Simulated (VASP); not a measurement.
# CdO (Fm-3m) in VASP: further runs

Runs on CdO. Level: LDA. Tasks: elastic constants.

All numbers are computed with VASP 6.6.1; they aren't measurements. Logs are shortened: lines on timing, memory, paths and dates and some standing lists are left out, and cuts for length are marked.

## (1) The cell of the first run

It takes space group Fm-3m (No. 225, cubic). Conventional cell: a = 4.634 Å, b = 4.634 Å, c = 4.634 Å, α = 90.00°, β = 90.00°, γ = 90.00°. Cd (site symmetry m-3m) has 6 O at 2.32 Å within 3.1 Å. Within 3.1 Å of O (site symmetry m-3m) lie 6 Cd at 2.32 Å.

## (2) Elastic constants, LDA

INCAR reads:

```
SYSTEM = CdO
PREC     = Accurate       ! precision mode
ENCUT    = 600            ! plane-wave cutoff, eV
EDIFF    = 1E-8           ! SCF threshold, eV
ISMEAR   = -1             ! smearing method
SIGMA    = 0.05           ! smearing width, eV
LREAL    = .False.        ! projectors in reciprocal space
LASPH    = .True.         ! aspherical terms in the spheres
NELM     = 120            ! most SCF steps
ALGO     = Normal         ! electronic algorithm
ISIF     = 3              ! what is computed and relaxed
LWAVE    = .False.        ! write WAVECAR
LCHARG   = .False.        ! write CHGCAR
GGA      = CA             ! functional
NBANDS   = 16             ! bands
IBRION   = 6              ! ionic algorithm
NFREE    = 2            
POTIM    = 0.015          ! step
NSW      = 1              ! ionic steps
GGA_COMPAT= .False.
```

KPOINTS reads:

```
Automatic mesh
0
Gamma
  18 18 18
  0 0 0
```

POSCAR reads:

```
CdO
1.0
    0.0000000000      2.3171778853      2.3171778853
    2.3171778853      0.0000000000      2.3171778853
    2.3171778853      2.3171778853      0.0000000000
Cd O
1 1
Direct
    0.0000000000      0.0000000000      0.0000000000
    0.5000000000      0.5000000000      0.5000000000
```

Potentials or basis: VASP PAW LDA potentials, release 64 (Cd, O).

On the command line:

```
cat potpaw_LDA.64/Cd/POTCAR potpaw_LDA.64/O/POTCAR > POTCAR
mpirun -np 1 vasp_std > vasp.out
```

OUTCAR:

```text
SYSTEM = CdO
   PREC = Accurate
   ENCUT = 600
   EDIFF = 1E-8
   ISMEAR = -1
   LREAL = .False.
   LASPH = .True.
   NELM = 120
   ISIF = 3
   GGA = CA
   IBRION = 6
   NFREE = 2
   POTIM = 0.015
   NSW = 1

 ion  position               nearest neighbor table
   1  0.000  0.000  0.000-   2 2.32   2 2.32   2 2.32   2 2.32   2 2.32   2 2.32
   2  0.500  0.500  0.500-   1 2.32   1 2.32   1 2.32   1 2.32   1 2.32   1 2.32

  LATTYP: Found a face centered cubic cell.
 ALAT       =     4.6343557706

  Lattice vectors:

 A1 = (   0.0000000000,   2.3171778853,   2.3171778853)
 A2 = (   2.3171778853,   0.0000000000,   2.3171778853)
 A3 = (   2.3171778853,   2.3171778853,   0.0000000000)

Analysis of symmetry for initial positions (statically):
=====================================================================
 Subroutine PRICEL returns:
 Original cell was already a primitive cell.

 Routine SETGRP: Setting up the symmetry group for a
 face centered cubic supercell.

 Subroutine GETGRP returns: Found 48 space group operations
 (whereof 48 operations were pure point group operations)
 out of a pool of 48 trial point group operations.

The static configuration has the point symmetry O_h .

Analysis of symmetry for dynamics (positions and initial velocities):
=====================================================================
 Subroutine PRICEL returns:
 Original cell was already a primitive cell.

 Routine SETGRP: Setting up the symmetry group for a
 face centered cubic supercell.

 Subroutine GETGRP returns: Found 48 space group operations
 (whereof 48 operations were pure point group operations)
 out of a pool of 48 trial point group operations.

The dynamic configuration has the point symmetry O_h .

 Subroutine INISYM returns: Found 48 space group operations
 (whereof 48 operations are pure point group operations),
 and found     1 'primitive' translations

[... 785 lines left out ...]
      5      -4.3040      2.00000
      6      -4.1622      2.00000
[... 8 lines left out ...]
     15      20.9644      0.00000
     16      22.7253      0.00000

 [... further k-points ...]

------------------------ aborting loop because EDIFF is reached ----------------------------------------

  FORCE on cell =-STRESS in cart. coord.  units (eV):
  Direction    XX          YY          ZZ          XY          YZ          ZX
  --------------------------------------------------------------------------------------
  -------------------------------------------------------------------------------------
  Total        0.3122884      0.3032082      0.3032082      0.0000000      0.0000000      0.0000000
  in kB       20.1075136     19.5228572     19.5228572      0.0000000      0.0000000      0.0000000
  external PRESSURE =      19.7177427 kB  Pullay stress =       0.0000000 kB
[... 17 lines left out ...]
  FREE ENERGIE OF THE ION-ELECTRON SYSTEM (eV)
  ---------------------------------------------------
  free  energy   TOTEN  =        -9.3395777585 eV

  energy  without entropy=       -9.3386285425  energy(sigma->0) =       -9.33910315

 INTERNAL STRAIN TENSORS FROM STRAINED CELLS
 ============================================

 INTERNAL STRAIN TENSOR FOR ION    1 for displacements in x,y,z  (eV/Angst):
          X           Y           Z          XY          YZ          ZX
  --------------------------------------------------------------------------------
  x     0.00000     0.00000     0.00000     0.00000    -0.00000    -0.00000
  y    -0.00000     0.00000    -0.00000     0.00000    -0.00000    -0.00000
  z    -0.00000    -0.00000     0.00000     0.00000     0.00000     0.00000

 INTERNAL STRAIN TENSORS FROM DISPLACED ATOMS
 ============================================

 INTERNAL STRAIN TENSOR FOR ION    1 for displacements in x,y,z  (eV/Angst):
          X           Y           Z          XY          YZ          ZX
  --------------------------------------------------------------------------------
  x     0.00000     0.00000     0.00000     0.00000     0.00000     0.00000
  y     0.00000     0.00000     0.00000     0.00000     0.00000     0.00000
  z     0.00000     0.00000     0.00000     0.00000     0.00000     0.00000

 INTERNAL STRAIN TENSOR FOR ION    2 for displacements in x,y,z  (eV/Angst):
          X           Y           Z          XY          YZ          ZX
  --------------------------------------------------------------------------------
  x     0.00000     0.00000     0.00000     0.00000     0.00000     0.00000
  y     0.00000     0.00000     0.00000     0.00000     0.00000     0.00000
  z     0.00000     0.00000     0.00000     0.00000     0.00000     0.00000

 Eigenvectors and eigenvalues of the dynamical matrix
 ----------------------------------------------------

   1 f  =    8.581010 THz    53.916077 2PiTHz  286.231690 cm-1    35.488191 meV
             X         Y         Z           dx          dy          dz
      0.000000  0.000000  0.000000     0.353064    0.000000    0.000000
      2.317178  2.317178  2.317178    -0.935599    0.000000    0.000000
[... 21 lines left out ...]
   6 f/i=    0.000709 THz     0.004453 2PiTHz    0.023639 cm-1     0.002931 meV
             X         Y         Z           dx          dy          dz
      0.000000  0.000000  0.000000    -0.186226    0.132982   -0.907183
      2.317178  2.317178  2.317178    -0.070276    0.050183   -0.342341

--------------------------------------------------------------------------------------------------------

 ELASTIC MODULI CONTR FROM IONIC RELAXATION (kBar)
 Direction    XX          YY          ZZ          XY          YZ          ZX
 --------------------------------------------------------------------------------
 XX           0.0000      0.0000      0.0000      0.0000      0.0000      0.0000
 YY           0.0000      0.0000      0.0000      0.0000      0.0000      0.0000
 ZZ           0.0000      0.0000      0.0000      0.0000      0.0000      0.0000
 XY           0.0000      0.0000      0.0000      0.0000      0.0000      0.0000
 YZ           0.0000      0.0000      0.0000      0.0000      0.0000      0.0000
 ZX           0.0000      0.0000      0.0000      0.0000      0.0000      0.0000
 --------------------------------------------------------------------------------

 TOTAL ELASTIC MODULI (kBar)
 Direction    XX          YY          ZZ          XY          YZ          ZX
 --------------------------------------------------------------------------------
 XX        2582.8321   1256.0397   1256.0397     -0.0000      0.0000      0.0000
 YY        1256.0397   2582.8321   1256.0397      0.0000      0.0000     -0.0000
 ZZ        1256.0397   1256.0397   2582.8321      0.0000      0.0000     -0.0000
 XY          -0.0000      0.0000      0.0000    468.2703      0.0000      0.0000
 YZ           0.0000      0.0000      0.0000      0.0000    468.2703      0.0000
 ZX           0.0000     -0.0000     -0.0000      0.0000      0.0000    468.2703
 --------------------------------------------------------------------------------
```

OSZICAR:

```text
N       E                     dE             d eps       ncg     rms          rms(c)
DAV:   1     0.122779063794E+03    0.12278E+03   -0.11392E+04  6584   0.131E+03
DAV:   2    -0.745507984067E+01   -0.13023E+03   -0.11897E+03  6976   0.307E+02
DAV:   3    -0.110124587204E+02   -0.35574E+01   -0.35506E+01  7736   0.553E+01
[... 191 lines left out ...]
DAV:   4    -0.933957858897E+01    0.24706E-04   -0.11400E-04 20104   0.891E-02    0.166E-02
DAV:   5    -0.933957852515E+01    0.63822E-07   -0.90038E-06 16528   0.246E-02    0.988E-03
DAV:   6    -0.933957777301E+01    0.75214E-06   -0.10024E-06 19464   0.909E-03    0.121E-03
DAV:   7    -0.933957776117E+01    0.11834E-07   -0.17640E-07 16648   0.374E-03    0.654E-04
DAV:   8    -0.933957775852E+01    0.26539E-08   -0.65774E-09 10600   0.687E-04
  17 F= -.93395778E+01 E0= -.93391032E+01  d E =-.949216E-03
```

Run time: 36 min. Hardware: 1 thread of Intel Xeon 6975P-C (Granite Rapids), shared host; peak memory 1.2 GiB.

What came out:

```
Elastic constants C11, C12, C44                         : 260, 128, 47 GPa
Voigt bulk modulus                                      : 172 GPa
Highest phonon frequency at Γ, LO-TO splitting left out : 286 cm⁻¹
```

Phonon frequencies in cm⁻¹ (negative: imaginary):
| q point | frequencies |
| --- | --- |
| (0.000, 0.000, 0.000) | 0 0 0 286 286 286 |

Elastic tensor in Voigt notation (GPa, in the Cartesian axes of the cell as first typed):
```
260 128 128   0   0   0
128 260 128   0   0   0
128 128 260   0   0   0
  0   0   0  47   0   0
  0   0   0   0  47   0
  0   0   0   0   0  47
```

Clamped-ion elastic tensor (GPa):
```
260 128 128   0   0   0
128 260 128   0   0   0
128 128 260   0   0   0
  0   0   0  47   0   0
  0   0   0   0  47   0
  0   0   0   0   0  47
```

Pressure term: the cell is under a pressure of 2.0 GPa, the mean of the first three numbers on the first "in kB" line of OUTCAR. That line isn't among those quoted here. With IBRION = 6, VASP's tables follow a convention in which the nine constants of the upper-left block (C11, C12, …, C33) lack the cell's pressure, while stability, moduli and sound speeds follow from the slopes of stress against strain, which include it. So 2.0 GPa was added to those nine, and the others, such as C44, are unchanged. That makes C11 260 GPa in place of 258, and the Voigt bulk modulus 172 GPa in place of 170. The table in the OUTCAR excerpt is as VASP printed it.

Caveat: the cell is under stress, which shifts elastic constants.

## (3) Elastic constants, LDA

INCAR reads:

```
ALGO = Normal ; EDIFF = 1E-8
ENCUT = 600 ; GGA = CA
GGA_COMPAT = False ; IBRION = 6
ISIF = 3 ; ISMEAR = -1
LASPH = True ; LCHARG = True
LREAL = False ; LWAVE = False
NELM = 120 ; NFREE = 2
NSW = 1 ; POTIM = 0.015
PREC = Accurate ; SIGMA = 0.05
```

KPOINTS reads:

```
k-points
0
Gamma
  18 18 18
```

POSCAR is that of step 2.

Potentials or basis: VASP PAW LDA potentials, release 64 (Cd, O).

On the command line:

```
cat potpaw_LDA.64/Cd/POTCAR potpaw_LDA.64/O/POTCAR > POTCAR
mpirun -np 1 vasp_std > vasp.out
```

OUTCAR:

```text
EDIFF = 1E-8
   ENCUT = 600
   GGA = CA
   IBRION = 6
   ISIF = 3
   ISMEAR = -1
   LASPH = True
   LREAL = False
   NELM = 120
   NFREE = 2
   NSW = 1
   POTIM = 0.015
   PREC = Accurate

 ion  position               nearest neighbor table
   1  0.000  0.000  0.000-   2 2.32   2 2.32   2 2.32   2 2.32   2 2.32   2 2.32
   2  0.500  0.500  0.500-   1 2.32   1 2.32   1 2.32   1 2.32   1 2.32   1 2.32

  LATTYP: Found a face centered cubic cell.
 ALAT       =     4.6343557706

  Lattice vectors:

 A1 = (   0.0000000000,   2.3171778853,   2.3171778853)
 A2 = (   2.3171778853,   0.0000000000,   2.3171778853)
 A3 = (   2.3171778853,   2.3171778853,   0.0000000000)

[... 807 lines left out ...]
  --------------------------------------------------------------------------------
  x     0.00000     0.00000     0.00000     0.00000     0.00000     0.00000
  y     0.00000     0.00000     0.00000     0.00000     0.00000     0.00000
  z     0.00000     0.00000     0.00000     0.00000     0.00000     0.00000

 INTERNAL STRAIN TENSOR FOR ION    2 for displacements in x,y,z  (eV/Angst):
          X           Y           Z          XY          YZ          ZX
  --------------------------------------------------------------------------------
  x     0.00000     0.00000     0.00000     0.00000     0.00000     0.00000
  y     0.00000     0.00000     0.00000     0.00000     0.00000     0.00000
  z     0.00000     0.00000     0.00000     0.00000     0.00000     0.00000

 Eigenvectors and eigenvalues of the dynamical matrix
 ----------------------------------------------------

   1 f  =    8.581228 THz    53.917446 2PiTHz  286.238955 cm-1    35.489091 meV
             X         Y         Z           dx          dy          dz
      0.000000  0.000000  0.000000     0.000000    0.353066    0.000000
      2.317178  2.317178  2.317178     0.000000   -0.935598    0.000000
[... 21 lines left out ...]
   6 f/i=    0.000723 THz     0.004542 2PiTHz    0.024113 cm-1     0.002990 meV
             X         Y         Z           dx          dy          dz
      0.000000  0.000000  0.000000     0.000000    0.000000    0.935598
      2.317178  2.317178  2.317178     0.000000    0.000000    0.353066

--------------------------------------------------------------------------------------------------------

 ELASTIC MODULI CONTR FROM IONIC RELAXATION (kBar)
 Direction    XX          YY          ZZ          XY          YZ          ZX
 --------------------------------------------------------------------------------
 XX           0.0000      0.0000      0.0000      0.0000      0.0000      0.0000
 YY           0.0000      0.0000      0.0000      0.0000      0.0000      0.0000
 ZZ           0.0000      0.0000      0.0000      0.0000      0.0000      0.0000
 XY           0.0000      0.0000      0.0000      0.0000      0.0000      0.0000
 YZ           0.0000      0.0000      0.0000      0.0000      0.0000      0.0000
 ZX           0.0000      0.0000      0.0000      0.0000      0.0000      0.0000
 --------------------------------------------------------------------------------

 TOTAL ELASTIC MODULI (kBar)
 Direction    XX          YY          ZZ          XY          YZ          ZX
 --------------------------------------------------------------------------------
 XX        2582.7852   1255.8459   1255.8459     -0.0000      0.0000      0.0000
 YY        1255.8459   2582.7852   1255.8459      0.0000     -0.0000     -0.0000
 ZZ        1255.8459   1255.8459   2582.7852      0.0000     -0.0000     -0.0000
 XY          -0.0000      0.0000      0.0000    468.3278      0.0000      0.0000
 YZ           0.0000     -0.0000     -0.0000      0.0000    468.3278      0.0000
 ZX           0.0000     -0.0000     -0.0000      0.0000      0.0000    468.3278
 --------------------------------------------------------------------------------
```

OSZICAR:

```text
N       E                     dE             d eps       ncg     rms          rms(c)
DAV:   1     0.128708115320E+03    0.12871E+03   -0.11681E+04  5342   0.161E+03
DAV:   2    -0.636366474071E+01   -0.13507E+03   -0.12530E+03  5655   0.356E+02
DAV:   3    -0.110059815163E+02   -0.46423E+01   -0.46282E+01  5540   0.731E+01
DAV:   4    -0.110213492898E+02   -0.15368E-01   -0.15367E-01  5530   0.426E+00
[... 188 lines left out ...]
DAV:   4    -0.933957756420E+01    0.42362E-04   -0.15703E-04 12806   0.127E-01    0.174E-02
DAV:   5    -0.933957864902E+01   -0.10848E-05   -0.18674E-05 12820   0.388E-02    0.105E-02
DAV:   6    -0.933957781500E+01    0.83402E-06   -0.10140E-06 13305   0.112E-02    0.188E-03
DAV:   7    -0.933957776112E+01    0.53879E-07   -0.30851E-07 12660   0.633E-03    0.712E-04
DAV:   8    -0.933957775901E+01    0.21134E-08   -0.19806E-08 11460   0.139E-03
  17 F= -.93395778E+01 E0= -.93391032E+01  d E =-.949213E-03
```

Wall time 69 min (1 thread of AMD EPYC 9755, shared host); peak memory 1 GiB.

What came out:

- Elastic constants C11, C12, C44: 260, 128, 47 GPa
- Voigt bulk modulus: 172 GPa
- Highest phonon frequency at Γ, LO-TO splitting left out: 286 cm⁻¹

Phonon frequencies in cm⁻¹ (negative: imaginary):
```csv
q point,frequencies
"(0.000, 0.000, 0.000)",0 0 0 286 286 286
```

Elastic tensor in Voigt notation (GPa, in the Cartesian axes of the cell as first typed):
```
260 128 128   0   0   0
128 260 128   0   0   0
128 128 260   0   0   0
  0   0   0  47   0   0
  0   0   0   0  47   0
  0   0   0   0   0  47
```

Clamped-ion elastic tensor (GPa):
```
260 128 128   0   0   0
128 260 128   0   0   0
128 128 260   0   0   0
  0   0   0  47   0   0
  0   0   0   0  47   0
  0   0   0   0   0  47
```

Pressure term: here the cell is under a pressure of 2.0 GPa, so 2.0 GPa was added to the nine constants of the upper-left block (C11, C12, …, C33). That makes C11 260 GPa in place of 258, and the Voigt bulk modulus 172 GPa in place of 170. The table in the OUTCAR excerpt is as VASP printed it.

Caveat: the cell is under stress, which shifts elastic constants.
